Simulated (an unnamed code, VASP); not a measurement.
**BN: VASP beside the unnamed code**

File POSCAR:

```
BN
1.0
    0.0000000000      1.7992816384      1.7992816384
    1.7992816384      0.0000000000      1.7992816384
    1.7992816384      1.7992816384      0.0000000000
B N
1 1
Direct
    0.0000000000      0.0000000000      0.0000000000
    0.2500000000      0.2500000000      0.2500000000
```

Contents of INCAR.step1:

```
ALGO     = Normal         # electronic algorithm
EDIFF    = 1E-5           # SCF threshold, eV
ENCUT    = 520            # plane-wave cutoff, eV
GGA      = PE             # functional
ISIF     = 2              # what is computed and relaxed
ISMEAR   = 0              # smearing method
LASPH    = T              # aspherical terms in the spheres
LCHARG   = F              # write CHGCAR
LREAL    = F              # projectors in reciprocal space
LWAVE    = T              # write WAVECAR
NBANDS   = 11             # bands
NELM     = 80             # most SCF steps
PREC     = Accurate       # precision mode
SIGMA    = 0.05           # smearing width, eV
```

INCAR.step2

```
ALGO     = Normal         # electronic algorithm
EDIFF    = 1E-6           # SCF threshold, eV
ENCUT    = 520            # plane-wave cutoff, eV
GGA      = PE             # functional
HFSCREEN = 0.2079         # screening, 1/A
ISIF     = 2              # what is computed and relaxed
ISMEAR   = 0              # smearing method
ISTART   = 1            
LASPH    = T              # aspherical terms in the spheres
LCHARG   = F              # write CHGCAR
LHFCALC  = T              # exact exchange
LREAL    = F              # projectors in reciprocal space
LWAVE    = F              # write WAVECAR
NBANDS   = 11             # bands
NELM     = 80             # most SCF steps
PREC     = Accurate       # precision mode
PRECFOCK = Normal       
SIGMA    = 0.05           # smearing width, eV
```

Contents of KPOINTS:

```
k-points
0
Gamma
  8 8 8
```

Input for the unnamed code:

```yaml
crystal:
  lattice:
    - [0.0, 1.7992816384, 1.7992816384]
    - [1.7992816384, 0.0, 1.7992816384]
    - [1.7992816384, 1.7992816384, 0.0]
  atoms:
    - { symbol: B, position: [0.0, 0.0, 0.0] }
    - { symbol: "N", position: [0.25, 0.25, 0.25] }
basis:
  ecutwfc: 420
kpoints:
  mp_grid: { grid: [8, 8, 8] }
hamiltonian:
  xc: hse06
scf:
  occupations: { method: gaussian, width: 0.05 }
output:
  forces: true
  stress: true
  eigenvalues: true
```

Alike in both runs: task single point; functional HSE06; k mesh 8 × 8 × 8; occupations gaussian, width 0.05 eV; no spin polarisation.

|  | VASP | unnamed code |
| --- | --- | --- |
| version | VASP 6.6.1 | unnamed code |
| potentials or method | VASP PAW PBE potentials, release 64 (B, N) | scalar-relativistic, plane waves, PAW |
| plane-wave cutoff (eV) | 520 | 420 |
| valence electrons in the cell | 8 | 8 |

|  | VASP | unnamed code | unnamed code less VASP |
| --- | --- | --- | --- |
| gap on the k mesh at the Fermi level (eV) | 5.79 | 5.81 | +0.015 |
| least direct gap on the mesh (eV) | 10.62 | 10.64 | +0.017 |
| pressure (GPa) | -0.3 | -0.8 | -0.53 |

The unnamed code's warnings: stress exchange threshold loose, stress scf threshold loose.

Time and hardware:

- unnamed code: 2.5 s of wall time on 4 threads of an AMD EPYC 9R45 (Zen 5), started by `dft run input.yaml --threads 4 --pin off --max-ram 12288MiB --backend cpu --events-out ev --progress --plain --runs-dir out`.

Each run was timed once on a host shared with other jobs, which can slow it. A time includes anything else that the run computed. The unnamed code was a development build. These times show the scale of the cost.
